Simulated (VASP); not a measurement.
# GaN (F-43m) in VASP: further runs, part 2 of 2

VASP 6.6.1. The steps go on from the part before.

**6. Single point, PBE**

Contents of INCAR:

```
SYSTEM = GaN
PREC     = Accurate       ! precision mode
ENCUT    = 600            ! plane-wave cutoff, eV
EDIFF    = 1E-6           ! SCF threshold, eV
ISMEAR   = 0              ! smearing method
SIGMA    = 0.01           ! smearing width, eV
LREAL    = .FALSE.        ! projectors in reciprocal space
LASPH    = .TRUE.         ! aspherical terms in the spheres
NELM     = 120            ! most SCF steps
ALGO     = Normal         ! electronic algorithm
ISIF     = 2              ! what is computed and relaxed
LWAVE    = .FALSE.        ! write WAVECAR
LCHARG   = .FALSE.        ! write CHGCAR
GGA      = PE             ! functional
NBANDS   = 16             ! bands
GGA_COMPAT= .FALSE.
```

Contents of KPOINTS:

```
regular mesh
0
G
  10 10 10
  0 0 0
```

Contents of POSCAR:

```
GaN
1.0
    0.0000000000      2.2489525415      2.2489525415
    2.2489525415      0.0000000000      2.2489525415
    2.2489525415      2.2489525415      0.0000000000
Ga N
1 1
Direct
    0.0000000000      0.0000000000      0.0000000000
    0.2500000000      0.2500000000      0.2500000000
```

Potentials or basis: VASP PAW PBE potentials, release 64 (Ga_d, N).

Run with:

```bash
$ cat potpaw_PBE.64/Ga_d/POTCAR potpaw_PBE.64/N/POTCAR > POTCAR
$ mpirun -np 1 vasp_std > vasp.out
```

OUTCAR:

```text
SYSTEM = GaN
   PREC = Accurate
   ENCUT = 600
   EDIFF = 1E-6
   ISMEAR = 0
   LREAL = .FALSE.
   LASPH = .TRUE.
   NELM = 120
   ISIF = 2
   GGA = PE

 ion  position               nearest neighbor table
   1  0.000  0.000  0.000-   2 1.95   2 1.95   2 1.95   2 1.95
   2  0.250  0.250  0.250-   1 1.95   1 1.95   1 1.95   1 1.95

  LATTYP: Found a face centered cubic cell.
 ALAT       =     4.4979050830

  Lattice vectors:

 A1 = (   0.0000000000,   2.2489525415,   2.2489525415)
 A2 = (   2.2489525415,   0.0000000000,   2.2489525415)
 A3 = (   2.2489525415,   2.2489525415,   0.0000000000)

Analysis of symmetry for initial positions (statically):
=====================================================================
 Subroutine PRICEL returns:
 Original cell was already a primitive cell.

 Routine SETGRP: Setting up the symmetry group for a
 face centered cubic supercell.

 Subroutine GETGRP returns: Found 24 space group operations
 (whereof 24 operations were pure point group operations)
 out of a pool of 48 trial point group operations.

The static configuration has the point symmetry T_d .

Analysis of symmetry for dynamics (positions and initial velocities):
[... 163 lines left out ...]
 cond. band min:       7.1108979003   @ k =   0.0000   0.0000   0.0000
 fundamental gap:      1.7636159032
 Fermi energy:         5.4035184791

 k-point     1 :       0.0000    0.0000    0.0000
  band No.  band energies     occupation
      1     -10.6389      2.00000
      2      -8.0999      2.00000
      3      -8.0999      2.00000
      4      -8.0999      2.00000
      5      -7.7739      2.00000
      6      -7.7739      2.00000
[... 433 lines left out ...]
      3      -7.8717      2.00000
      4      -7.8712      2.00000
      5      -7.7125      2.00000
      6      -6.8592      2.00000
[... 8 lines left out ...]
     15      27.7589      0.00000
     16      27.8413      0.00000

 [... further k-points ...]

------------------------ aborting loop because EDIFF is reached ----------------------------------------

  FORCE on cell =-STRESS in cart. coord.  units (eV):
  Direction    XX          YY          ZZ          XY          YZ          ZX
  --------------------------------------------------------------------------------------
  -------------------------------------------------------------------------------------
  Total        0.8699977      0.8699977      0.8699977      0.0000000      0.0000000      0.0000000
  in kB       61.2714056     61.2714056     61.2714056      0.0000000      0.0000000      0.0000000
  external PRESSURE =      61.2714056 kB  Pullay stress =       0.0000000 kB

 VOLUME and BASIS-vectors are now :
 -----------------------------------------------------------------------------
  energy-cutoff  :      600.00
  volume of cell :       22.75
      direct lattice vectors                 reciprocal lattice vectors
     0.000000000  2.248952542  2.248952542    -0.222325723  0.222325723  0.222325723
     2.248952542  0.000000000  2.248952542     0.222325723 -0.222325723  0.222325723
     2.248952542  2.248952542  0.000000000     0.222325723  0.222325723 -0.222325723

 POSITION                                       TOTAL-FORCE (eV/Angst)
 -----------------------------------------------------------------------------------
      0.00000      0.00000      0.00000         0.000000      0.000000      0.000000
      1.12448      1.12448      1.12448        -0.000000     -0.000000     -0.000000
 -----------------------------------------------------------------------------------
    total drift:                                0.000000      0.000000      0.000000

  FREE ENERGIE OF THE ION-ELECTRON SYSTEM (eV)
  ---------------------------------------------------
  free  energy   TOTEN  =       -12.1396800616 eV

  energy  without entropy=      -12.1396800616  energy(sigma->0) =      -12.13968006
```

OSZICAR:

```text
N       E                     dE             d eps       ncg     rms          rms(c)
DAV:   1     0.875539865339E+02    0.87554E+02   -0.10044E+04  1680   0.219E+03
DAV:   2    -0.748140910373E+01   -0.95035E+02   -0.88943E+02  1656   0.350E+02
DAV:   3    -0.140752141198E+02   -0.65938E+01   -0.65638E+01  1768   0.772E+01
DAV:   4    -0.141494407499E+02   -0.74227E-01   -0.74216E-01  1872   0.896E+00
DAV:   5    -0.141503676680E+02   -0.92692E-03   -0.92691E-03  1816   0.914E-01    0.773E+00
DAV:   6    -0.121376692253E+02    0.20127E+01   -0.49101E+00  2296   0.404E+01    0.267E+00
DAV:   7    -0.121468318711E+02   -0.91626E-02   -0.32794E-01  1632   0.657E+00    0.175E+00
DAV:   8    -0.121432745956E+02    0.35573E-02   -0.56233E-02  1784   0.338E+00    0.737E-01
DAV:   9    -0.121394389622E+02    0.38356E-02   -0.14149E-02  2272   0.282E+00    0.191E-01
DAV:  10    -0.121397671116E+02   -0.32815E-03   -0.15075E-03  1808   0.582E-01    0.847E-02
DAV:  11    -0.121396741905E+02    0.92921E-04   -0.30094E-04  2256   0.277E-01    0.112E-02
DAV:  12    -0.121396802599E+02   -0.60694E-05   -0.30667E-05  1672   0.634E-02    0.111E-02
DAV:  13    -0.121396800616E+02    0.19829E-06   -0.12170E-06  1640   0.174E-02
   1 F= -.12139680E+02 E0= -.12139680E+02  d E =-.311614E-18
```

stdout:

```text
POSCAR found type information on POSCAR GaN
 POSCAR found :  2 types and       2 ions
 scaLAPACK will be used
 LDA part: xc-table for (Slater+PW92), standard interpolation
 POSCAR, INCAR and KPOINTS ok, starting setup
 FFT: planning ... GRIDC
 FFT: planning ... GRID_SOFT
 FFT: planning ... GRID
 WAVECAR not read
 entering main loop
```

Wall time 14 s (1 thread of Intel Xeon Platinum 8488C (Sapphire Rapids), shared host); peak memory 0.16 GiB.

What came out:

| Item | Value |
| --- | --- |
| Free energy | -12.1397 eV |
| Pressure | 6.1 GPa |
| Band gap on the k mesh | 1.76 eV, direct |

Levels at points of the mesh, in eV from the valence-band top:
```
           k point  band 6  band 7  band 8  band 9  band 10  band 11  band 12  band 13
(0.00, 0.00, 0.00)  -13.12    0.00    0.00    0.00     1.76    10.34    10.34    10.34
(0.50, 0.00, 0.00)  -11.88   -7.08   -0.98   -0.98     4.68     8.76    10.40    10.40
(0.50, 0.50, 0.00)  -11.45   -6.15   -2.72   -2.72     3.35     6.70    11.75    14.03
```

**7. Summary**

```tsv
level	k mesh	cutoff (eV)	gap on the mesh (eV)	pressure (GPa)
PBE	4 × 4 × 4	600	1.74	6.1
PBEsol	4 × 4 × 4	600	1.70	-0.4
r2SCAN	4 × 4 × 4	660	2.14	1.1
r2SCAN	6 × 6 × 6	660	2.16	1.1
PBE	10 × 10 × 10	600	1.76	6.1
```

Alike in all rows: task single point; potentials or basis VASP PAW PBE potentials, release 64 (Ga_d, N); no spin polarisation; cell as given; smearing gaussian 0.01 eV.

Caveats: some runs use coarse meshes; the PAW data sets were made with another functional, which shifts forces and pressure a little (some runs).

Absolute energies hang on the potentials; compare differences alone.
